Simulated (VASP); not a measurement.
# Sn2GeO3 (Pmn2_1) in VASP: single point with PBE

Aim: the single point of Sn2GeO3 with PBE.

All numbers are computed with VASP 6.6.1; they aren't measurements. Logs are shortened: lines on timing, memory, paths and dates and some standing lists are left out, and cuts for length are marked.

## Step 1: The cell of the first run

It takes space group Pmn2_1 (No. 31, orthorhombic). Conventional cell: a = 3.498 Å, b = 14.898 Å, c = 4.189 Å, α = 90.00°, β = 90.00°, γ = 90.00°. Sn (site symmetry m) has 4 O at 2.20 to 2.32 Å within 2.9 Å. Within 2.9 Å of Sn (site symmetry m) lie 4 O at 2.20 to 2.32 Å. Ge (site symmetry m) has 3 O at 1.90 to 2.07 Å within 2.5 Å. Within 2.9 Å of O (site symmetry m) lie 4 Sn at 2.20 to 2.32 Å and 4 O at 2.75 Å. Within 2.9 Å of O (site symmetry m) lie 4 Sn at 2.20 to 2.32 Å and 4 O at 2.75 Å. Within 2.5 Å of O (site symmetry m) lie 3 Ge at 1.90 to 2.07 Å.

## Step 2: Single point, PBE

Input file INCAR:

```
ALGO = Normal ; EDIFF = 1E-7
ENCUT = 520 ; GGA = PE
ISIF = 2 ; ISMEAR = 0
LASPH = T ; LCHARG = F
LREAL = F ; LWAVE = F
NBANDS = 72 ; NELM = 60
PREC = Accurate ; SIGMA = 0.02
```

Input file KPOINTS:

```
k-points
0
Gamma
  8 2 8
```

Input file POSCAR:

```
Sn2GeO3
1.0
    3.4978619192      0.0000000000      0.0000000000
    0.0000000000     14.8982453674      0.0000000000
    0.0000000000      0.0000000000      4.1885671459
Sn Ge O
4 2 6
Direct
    0.0000000000      0.9030506481      0.0070223290
    0.0000000000      0.2528306799      0.0079921752
    0.5000000000      0.0969493519      0.5070223290
    0.5000000000      0.7471693201      0.5079921752
    0.0000000000      0.5676525788      0.9273750158
    0.5000000000      0.4323474212      0.4273750158
    0.0000000000      0.8365530741      0.5070430681
    0.0000000000      0.1862186079      0.5066668225
    0.0000000000      0.4992209789      0.5438542905
    0.5000000000      0.8137813921      0.0066668225
    0.5000000000      0.1634469259      0.0070430681
    0.5000000000      0.5007790211      0.0438542905
```

Potentials or basis: VASP PAW PBE potentials, release 64 (Sn_d, Ge_d, O).

Run with:

```console
$ cat potpaw_PBE.64/Sn_d/POTCAR potpaw_PBE.64/Ge_d/POTCAR potpaw_PBE.64/O/POTCAR > POTCAR
$ mpirun -np 1 vasp_std > vasp.out
```

OUTCAR:

```text
EDIFF = 1E-7
   ENCUT = 520
   GGA = PE
   ISIF = 2
   ISMEAR = 0
   LASPH = T
   LREAL = F
   NELM = 60
   PREC = Accurate

 ion  position               nearest neighbor table
   1  0.000  0.903  0.007-  10 2.20  10 2.20   7 2.32   7 2.32   4 3.58   4 3.58   4 3.59   4 3.59

   2  0.000  0.253  0.008-  11 2.20  11 2.20   8 2.31   8 2.32   3 3.58   3 3.58   3 3.59   3 3.59

   3  0.500  0.097  0.507-   8 2.20   8 2.20  11 2.32  11 2.32   2 3.58   2 3.58   2 3.59   2 3.59

   4  0.500  0.747  0.508-   7 2.20   7 2.20  10 2.31  10 2.32   1 3.58   1 3.58   1 3.59   1 3.59

   5  0.000  0.568  0.927-   9 1.90  12 2.07  12 2.07
   6  0.500  0.432  0.427-  12 1.90   9 2.07   9 2.07
   7  0.000  0.837  0.507-   4 2.20   4 2.20   1 2.32   1 2.32
   8  0.000  0.186  0.507-   3 2.20   3 2.20   2 2.31   2 2.32
   9  0.000  0.499  0.544-   5 1.90   6 2.07   6 2.07
  10  0.500  0.814  0.007-   1 2.20   1 2.20   4 2.31   4 2.32
  11  0.500  0.163  0.007-   2 2.20   2 2.20   3 2.32   3 2.32
  12  0.500  0.501  0.044-   6 1.90   5 2.07   5 2.07

  LATTYP: Found a simple orthorhombic cell.
 ALAT       =     3.4978619192
 B/A-ratio  =     1.1974649779
 C/A-ratio  =     4.2592434211

  Lattice vectors:

 A1 = (  -3.4978619192,   0.0000000000,   0.0000000000)
 A2 = (   0.0000000000,   0.0000000000,   4.1885671459)
 A3 = (   0.0000000000,  14.8982453674,   0.0000000000)

Analysis of symmetry for initial positions (statically):
=====================================================================
 Subroutine PRICEL returns:
 Original cell was already a primitive cell.

 Routine SETGRP: Setting up the symmetry group for a
 simple orthorhombic supercell.

 Subroutine GETGRP returns: Found  4 space group operations
 (whereof  2 operations were pure point group operations)
 out of a pool of  8 trial point group operations.

The static configuration has the point symmetry C_1h.
 The point group associated with its full space group is C_2v.

Analysis of symmetry for dynamics (positions and initial velocities):
=====================================================================
 Subroutine PRICEL returns:
 Original cell was already a primitive cell.

 Routine SETGRP: Setting up the symmetry group for a
 simple orthorhombic supercell.
[... 127 lines left out ...]
   LREAL  =      F    real-space projection
   EDIFFG = 0.1E-05   stopping-criterion for IOM
   NSW    =      0    number of steps for IOM
   IBRION =     -1    ionic relax: 0-MD 1-quasi-New 2-CG
   NFREE  =      0    steps in history (QN), initial steepest desc. (CG)
   ISIF   =      2    stress and relaxation
   ISYM   =      2    0-nonsym 1-usesym 2-fastsym
   POTIM  = 0.5000    time-step for ionic-motion
   TEBEG  =    0.0;   TEEND  =   0.0 temperature during run
   PSTRESS=    0.0 pullay stress
   NELECT =     120.0000    total number of electrons
   NUPDOWN=      -1.0000    fix difference up-down
   EMIN   =  10.00;   EMAX   =-10.00  energy-range for DOS
   EFERMI =   0.00;   METHOD = LEGACY
   ISMEAR =     0;   SIGMA  =   0.02  broadening in eV -4-tet -1-fermi 0-gaus
   EFERMI_NEDOS =   21; number of points for ismear=-14 and -15
   IALGO  =     38    algorithm
   IMIX   =      4    mixing-type and parameters
     AMIX     =   0.40;   BMIX     =  1.00
     AMIX_MAG =   1.60;   BMIX_MAG =  1.00
  volume/ion in A,a.u.               =      18.19       122.75
  Fermi-wavevector in a.u.,A,eV,Ry     =   1.341120  2.534348 24.471461  1.798602
  Thomas-Fermi vector in A             =   2.469378
   LORBIT       =      0    0 simple, 1 ext, 2 COOP (PROOUT), +10 PAW based schemes
   GGA     = PE    functional components
   LHFCALC =     F    Hartree Fock is set to
   AEXX    =    0.0000 exact exchange contribution
   IVDW    =     0    specifies the selected vdW correction
   LEPSILON=     F    determine dielectric tensor
   LRPA    =     F    only Hartree local field effects (RPA)
 non-spin polarized calculation
 Gauss-broadening in eV      SIGMA  =   0.02
  energy-cutoff  :      520.00
  volume of cell :      218.27
 maximum number of plane-waves:      5932
 NGX is ok and might be reduce to    28
   NGX = 13   NGY = 55   NGZ = 15

 number of electron     119.9999991 magnetization

 Free energy of the ion-electron system (eV)
  ---------------------------------------------------
  ext. energy  EPLUGINS =         0.00000000
  ---------------------------------------------------
  free energy    TOTEN  =       -68.64195575 eV

  energy without entropy =      -68.64195575  energy(sigma->0) =      -68.64195575

 E-fermi :   5.3639     XC(G=0):  -9.7950

 val. band max:        5.1896842098   @ k =   0.2500   0.0000   0.0000
 cond. band min:       6.1427853064   @ k =   0.5000   0.0000   0.5000
 fundamental gap:      0.9531010966
 Fermi energy:         5.3639448647

 k-point     1 :       0.0000    0.0000    0.0000
  band No.  band energies     occupation
      1     -19.5017      2.00000
      2     -19.4132      2.00000
      3     -19.4113      2.00000
      4     -19.4018      2.00000
      5     -19.3971      2.00000
      6     -19.3537      2.00000
[... 1789 lines left out ...]
     71      10.4422      0.00000
     72      10.8394      0.00000

 [... further k-points ...]
[... 5 lines left out ...]
  --------------------------------------------------------------------------------------
  -------------------------------------------------------------------------------------
  Total        0.2456016      0.2608164      0.1679118      0.0000000      0.0000000      0.0000000
  in kB        1.8027627      1.9144420      1.2325047      0.0000000      0.0000000      0.0000000
  external PRESSURE =       1.6499031 kB  Pullay stress =       0.0000000 kB

 VOLUME and BASIS-vectors are now :
 -----------------------------------------------------------------------------
  energy-cutoff  :      520.00
  volume of cell :      218.27
      direct lattice vectors                 reciprocal lattice vectors
     3.497861919  0.000000000  0.000000000     0.285888930  0.000000000  0.000000000
     0.000000000 14.898245367  0.000000000     0.000000000  0.067121998  0.000000000
     0.000000000  0.000000000  4.188567146     0.000000000  0.000000000  0.238745128

 POSITION                                       TOTAL-FORCE (eV/Angst)
 -----------------------------------------------------------------------------------
      0.00000     13.45387      0.02941         0.000000      0.077653      0.001148
      0.00000      3.76673      0.03348         0.000000      0.080628      0.000107
      1.74893      1.44438      2.12370         0.000000     -0.077653      0.001148
      1.74893     11.13151      2.12776         0.000000     -0.080628      0.000107
      0.00000      8.45703      3.88437         0.000000      0.055016      0.006165
      1.74893      6.44122      1.79009         0.000000     -0.055016      0.006165
      0.00000     12.46317      2.12378         0.000000      0.025322      0.000201
      0.00000      2.77433      2.12221         0.000000      0.021222     -0.000741
      0.00000      7.43752      2.27797         0.000000      0.005560     -0.006881
      1.74893     12.12391      0.02792         0.000000     -0.021222     -0.000741
      1.74893      2.43507      0.02950         0.000000     -0.025322      0.000201
      1.74893      7.46073      0.18369         0.000000     -0.005560     -0.006881
 -----------------------------------------------------------------------------------
    total drift:                                0.000000      0.000000     -0.001104

  FREE ENERGIE OF THE ION-ELECTRON SYSTEM (eV)
  ---------------------------------------------------
  free  energy   TOTEN  =       -68.6419557461 eV

  energy  without entropy=      -68.6419557461  energy(sigma->0) =      -68.64195575
```

OSZICAR:

```text
N       E                     dE             d eps       ncg     rms          rms(c)
DAV:   1     0.181327989929E+04    0.18133E+04   -0.55052E+04  9032   0.317E+03
DAV:   2     0.395312314408E+03   -0.14180E+04   -0.13508E+04  7296   0.102E+03
DAV:   3    -0.241437658591E+02   -0.41946E+03   -0.40523E+03  7776   0.312E+02
DAV:   4    -0.772638276003E+02   -0.53120E+02   -0.52262E+02  8488   0.118E+02
DAV:   5    -0.794345603481E+02   -0.21707E+01   -0.21593E+01  8248   0.248E+01    0.196E+01
DAV:   6    -0.685181165806E+02    0.10916E+02   -0.53788E+01 10096   0.520E+01    0.792E+00
DAV:   7    -0.687148099658E+02   -0.19669E+00   -0.70829E+00  7952   0.103E+01    0.463E+00
DAV:   8    -0.686814574697E+02    0.33352E-01   -0.14187E+00 10912   0.582E+00    0.167E+00
DAV:   9    -0.686380287793E+02    0.43429E-01   -0.30118E-01 11176   0.356E+00    0.468E-01
DAV:  10    -0.686406953743E+02   -0.26666E-02   -0.33130E-02  8776   0.998E-01    0.219E-01
DAV:  11    -0.686426334914E+02   -0.19381E-02   -0.65932E-03  9952   0.345E-01    0.201E-01
DAV:  12    -0.686419036652E+02    0.72983E-03   -0.34200E-03 10048   0.323E-01    0.223E-02
DAV:  13    -0.686419687216E+02   -0.65056E-04   -0.53264E-04  7984   0.820E-02    0.374E-02
DAV:  14    -0.686419538559E+02    0.14866E-04   -0.51006E-05 10032   0.643E-02    0.130E-02
DAV:  15    -0.686419558301E+02   -0.19742E-05   -0.19994E-05 10464   0.201E-02    0.242E-03
DAV:  16    -0.686419556586E+02    0.17154E-06   -0.17772E-06 10072   0.114E-02    0.179E-03
DAV:  17    -0.686419557461E+02   -0.87513E-07   -0.45950E-07  7224   0.541E-03
   1 F= -.68641956E+02 E0= -.68641956E+02  d E =-.188785E-36
```

stdout:

```text
POSCAR found type information on POSCAR SnGeO
 POSCAR found :  3 types and      12 ions
 scaLAPACK will be used
 LDA part: xc-table for (Slater+PW92), standard interpolation
 POSCAR, INCAR and KPOINTS ok, starting setup
 FFT: planning ... GRIDC
 FFT: planning ... GRID_SOFT
 FFT: planning ... GRID
 WAVECAR not read
 entering main loop
```

Wall time 21 min (1 thread of Intel Xeon (Emerald Rapids), shared host); peak memory 0.71 GiB.

What came out:

* Free energy: -68.6420 eV
* Pressure: 0.2 GPa
* Largest force: 0.081 eV/Å
* Band gap on the k mesh: 0.95 eV (least direct gap 1.71 eV)

Forces in eV/Å, atoms in the order of the input:
```
Sn   0.000  0.078  0.001
Sn   0.000  0.081  0.000
Sn   0.000 -0.078  0.001
Sn   0.000 -0.081  0.000
Ge   0.000  0.055  0.006
Ge   0.000 -0.055  0.006
O    0.000  0.025  0.000
O    0.000  0.021 -0.001
O    0.000  0.006 -0.007
O    0.000 -0.021 -0.001
O    0.000 -0.025  0.000
O    0.000 -0.006 -0.007
```

Caveat: spin-orbit coupling is left out, which moves the levels of the heavy elements.
